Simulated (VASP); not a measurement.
# MoP (v.v22) in VASP: single point with PBE

Aim: the single point of MoP (v.v22) with PBE.

Program: VASP 6.6.1. These are calculated values, not measurements. Logs are shortened: lines on timing, memory, paths and dates and some standing lists are left out, and cuts for length are marked.

### Step 1. The cell of the first run

The cell holds a slab with vacuum, 10 atoms: a = 3.192 Å, b = 5.616 Å, c = 28.770 Å, α = 90.00°, β = 90.00°, γ = 90.00°.

### Step 2. Single point, PBE

The input, INCAR:

```
SYSTEM = MoP
ALGO = Normal
DIPOL = 0.5 0.5 0.500
EDIFF = 1E-6
ENCUT = 400
GGA = PE
GGA_COMPAT = .False.
IDIPOL = 3
ISIF = 2
ISMEAR = 1
LASPH = .True.
LCHARG = .False.
LDIPOL = .True.
LREAL = .False.
LWAVE = .False.
NBANDS = 58
NELM = 120
NELMDL = -8
PREC = Accurate
SIGMA = 0.1
```

The input, KPOINTS:

```
k-points
0
Gamma
  12 8 1
  0 0 0
```

The input, POSCAR:

```
MoP
1.0
    3.1922958586      0.0000000000      0.0000000000
    0.0000000000      5.6164302697      0.0000000000
    0.0000000000      0.0000000000     28.7704070389
Mo P
5 5
Direct
    0.0000000000     -0.0254632893      0.3960427092
    0.0000000000      0.5129692528      0.4445914540
    0.0000000000      0.0129182695      0.5000000051
    0.0000000000      0.5129691715      0.5554085461
    0.0000000000     -0.0254634333      0.6039573108
    0.5000000000      0.6540923780      0.3823373088
    0.5000000000      0.1789311193      0.4430533178
    0.5000000000      0.6793582991      0.5000000051
    0.5000000000      0.1789310010      0.5569467032
    0.5000000000      0.6540922313      0.6176626912
```

Potentials or basis: VASP PAW PBE potentials, release 64 (Mo_sv, P).

The run is started by

```
$ cat potpaw_PBE.64/Mo_sv/POTCAR potpaw_PBE.64/P/POTCAR > POTCAR
$ mpirun -np 1 vasp_std > vasp.out
```

OUTCAR:

```text
SYSTEM = MoP
   EDIFF = 1E-6
   ENCUT = 400
   GGA = PE
   ISIF = 2
   ISMEAR = 1
   LASPH = .True.
   LREAL = .False.
   NELM = 120
   NELMDL = -8
   PREC = Accurate

 ion  position               nearest neighbor table
   1  0.000  0.975  0.396-   7 2.39   7 2.39   6 2.44   6 2.44   2 2.94   3 3.00   2 3.33
   2  0.000  0.513  0.445-   8 2.44   8 2.44   7 2.46   7 2.46   6 2.53   6 2.53   1 2.94   4 3.19
                             3 3.23   3 3.23   1 3.33
   3  0.000  0.013  0.500-   8 2.46   8 2.46   9 2.47   9 2.47   7 2.47   7 2.47   1 3.00   5 3.00
                             2 3.23   4 3.23   4 3.23   2 3.23
   4  0.000  0.513  0.555-   8 2.44   8 2.44   9 2.46   9 2.46  10 2.53  10 2.53   5 2.94   2 3.19
                             3 3.23   3 3.23   5 3.33
   5  0.000  0.975  0.604-   9 2.39   9 2.39  10 2.44  10 2.44   4 2.94   3 3.00   4 3.33
   6  0.500  0.654  0.382-   1 2.44   1 2.44   2 2.53   2 2.53
   7  0.500  0.179  0.443-   1 2.39   1 2.39   2 2.46   2 2.46   3 2.47   3 2.47
   8  0.500  0.679  0.500-   4 2.44   4 2.44   2 2.44   2 2.44   3 2.46   3 2.46
   9  0.500  0.179  0.557-   5 2.39   5 2.39   4 2.46   4 2.46   3 2.47   3 2.47
  10  0.500  0.654  0.618-   5 2.44   5 2.44   4 2.53   4 2.53

  LATTYP: Found a simple orthorhombic cell.
 ALAT       =     3.1922958586
 B/A-ratio  =     1.7593702208
 C/A-ratio  =     9.0124500714

  Lattice vectors:

 A1 = (   3.1922958586,   0.0000000000,   0.0000000000)
 A2 = (   0.0000000000,   5.6164302697,   0.0000000000)
 A3 = (   0.0000000000,   0.0000000000,  28.7704070389)

Analysis of symmetry for initial positions (statically):
=====================================================================
 Subroutine PRICEL returns:
 Original cell was already a primitive cell.

 Routine SETGRP: Setting up the symmetry group for a
 simple orthorhombic supercell.

 Subroutine GETGRP returns: Found  4 space group operations
 (whereof  4 operations were pure point group operations)
 out of a pool of  8 trial point group operations.

The static configuration has the point symmetry C_2v.

Analysis of symmetry for dynamics (positions and initial velocities):
=====================================================================
 Subroutine PRICEL returns:
 Original cell was already a primitive cell.

 Routine SETGRP: Setting up the symmetry group for a
 simple orthorhombic supercell.

 Subroutine GETGRP returns: Found  4 space group operations
 (whereof  4 operations were pure point group operations)
[... 132 lines left out ...]
   EFERMI =   0.00;   METHOD = LEGACY
   ISMEAR =     1;   SIGMA  =   0.10  broadening in eV -4-tet -1-fermi 0-gaus
   EFERMI_NEDOS =   21; number of points for ismear=-14 and -15
   IALGO  =     38    algorithm
   IMIX   =      4    mixing-type and parameters
     AMIX     =   0.40;   BMIX     =  1.00
     AMIX_MAG =   1.60;   BMIX_MAG =  1.00
  volume/ion in A,a.u.               =      51.58       348.10
  Fermi-wavevector in a.u.,A,eV,Ry     =   0.931421  1.760131 11.803677  0.867546
  Thomas-Fermi vector in A             =   2.057913
   LORBIT       =      0    0 simple, 1 ext, 2 COOP (PROOUT), +10 PAW based schemes
   GGA     = PE    functional components
   LHFCALC =     F    Hartree Fock is set to
   AEXX    =    0.0000 exact exchange contribution
   IVDW    =     0    specifies the selected vdW correction
   LEPSILON=     F    determine dielectric tensor
   LRPA    =     F    only Hartree local field effects (RPA)
 non-spin polarized calculation
 Methfessel and Paxton  Order N= 1 SIGMA  =   0.10
  energy-cutoff  :      400.00
  volume of cell :      515.83
 maximum number of plane-waves:      9448
 NGX is ok and might be reduce to    24
   NGX = 11   NGY = 19   NGZ = 93

 number of electron      95.0000013 magnetization

 dipolmoment           0.000000      0.000000     -0.000012 electrons x Angstroem

 Free energy of the ion-electron system (eV)
  ---------------------------------------------------
  ext. energy  EPLUGINS =         0.00000000
  ---------------------------------------------------
  free energy    TOTEN  =       -82.96187184 eV

  energy without entropy =      -82.96008745  energy(sigma->0) =      -82.96127704

 E-fermi :  -0.0092     XC(G=0):  -4.2257

 val. band max:       -0.0144007545   @ k =   0.0000   0.1250   0.0000
 cond. band min:      -0.0067999865   @ k =   0.3333   0.2500   0.0000
 fundamental gap:      0.0076007680
 Fermi energy:        -0.0091827447

 k-point     1 :       0.0000    0.0000    0.0000
  band No.  band energies     occupation
      1     -61.1946      2.00000
      2     -61.1827      2.00000
      3     -61.1346      2.00000
      4     -60.8420      2.00000
      5     -60.8413      2.00000
      6     -35.4589      2.00000
[... 1453 lines left out ...]
     57       2.3293      0.00000
     58       2.6002      0.00000

 [... further k-points ...]

------------------------ aborting loop because EDIFF is reached ----------------------------------------

 vacuum level on the upper side and lower side of the slab       (xc-potential included)        -0.096        -0.095

  FORCE on cell =-STRESS in cart. coord.  units (eV):
  Direction    XX          YY          ZZ          XY          YZ          ZX
  --------------------------------------------------------------------------------------
  -------------------------------------------------------------------------------------
  Total       -1.4997299     -4.0221755     -0.4877428      0.0000000      0.0000000      0.0000000
  in kB       -4.6581569    -12.4928660     -1.5149277      0.0000000      0.0000000      0.0000000
  external PRESSURE =      -6.2219835 kB  Pullay stress =       0.0000000 kB

 VOLUME and BASIS-vectors are now :
 -----------------------------------------------------------------------------
  energy-cutoff  :      400.00
  volume of cell :      515.83
      direct lattice vectors                 reciprocal lattice vectors
     3.192295859  0.000000000  0.000000000     0.313254173  0.000000000  0.000000000
     0.000000000  5.616430270  0.000000000     0.000000000  0.178049037  0.000000000
     0.000000000  0.000000000 28.770407039     0.000000000  0.000000000  0.034757937

 POSITION                                       TOTAL-FORCE (eV/Angst)
 -----------------------------------------------------------------------------------
      0.00000      5.47342     11.39431        -0.000000      0.003240      0.001303
      0.00000      2.88106     12.79108        -0.000000      0.008397      0.006586
      0.00000      0.07255     14.38520        -0.000000      0.007946      0.000000
      0.00000      2.88106     15.97933        -0.000000      0.008397     -0.006586
      0.00000      5.47342     17.37610         0.000000      0.003240     -0.001303
      1.59615      3.67366     11.00000        -0.000000     -0.010387     -0.006962
      1.59615      1.00495     12.74682        -0.000000     -0.004636     -0.006432
      1.59615      3.81557     14.38520        -0.000000     -0.001174      0.000000
      1.59615      1.00495     16.02358        -0.000000     -0.004636      0.006432
      1.59615      3.67366     17.77041        -0.000000     -0.010387      0.006962
 -----------------------------------------------------------------------------------
    total drift:                                0.000000     -0.001138     -0.002839

  FREE ENERGIE OF THE ION-ELECTRON SYSTEM (eV)
  ---------------------------------------------------
  free  energy   TOTEN  =       -82.9618718441 eV

  energy  without entropy=      -82.9600874451  energy(sigma->0) =      -82.96127704

 vacuum level on the upper side and lower side of the slab         4.445         4.445
```

OSZICAR:

```text
N       E                     dE             d eps       ncg     rms          rms(c)
DAV:   1     0.627069230968E+03    0.62707E+03   -0.48619E+04  5740   0.111E+03
DAV:   2    -0.488577755064E+02   -0.67593E+03   -0.65803E+03  4966   0.308E+02
DAV:   3    -0.874139145991E+02   -0.38556E+02   -0.37013E+02  4712   0.626E+01
[... 22 lines left out ...]
DAV:  26    -0.829618530215E+02   -0.20203E-04   -0.48598E-07  2906   0.137E-03    0.759E-04
DAV:  27    -0.829618630131E+02   -0.99916E-05   -0.23626E-07  2738   0.930E-04    0.298E-04
DAV:  28    -0.829618695921E+02   -0.65790E-05   -0.30963E-07  2830   0.735E-04    0.189E-04
DAV:  29    -0.829618712054E+02   -0.16133E-05   -0.60996E-08  2534   0.430E-04    0.948E-05
DAV:  30    -0.829618718441E+02   -0.63878E-06   -0.36651E-08  2370   0.321E-04
   1 F= -.82961872E+02 E0= -.82961277E+02  d E =-.178440E-02
```

It took 25 min on 1 thread of Intel Xeon 6975P-C, shared host; peak memory 0.78 GiB.

What came out:

```yaml
Free_energy: -82.9619 eV
Largest_force: 0.013 eV/Å
```

Forces in eV/Å, atoms in the order of the input:
```
Mo   0.000  0.003  0.001
Mo   0.000  0.008  0.007
Mo   0.000  0.008  0.000
Mo   0.000  0.008 -0.007
Mo   0.000  0.003 -0.001
P    0.000 -0.010 -0.007
P    0.000 -0.005 -0.006
P    0.000 -0.001  0.000
P    0.000 -0.005  0.006
P    0.000 -0.010  0.007
```
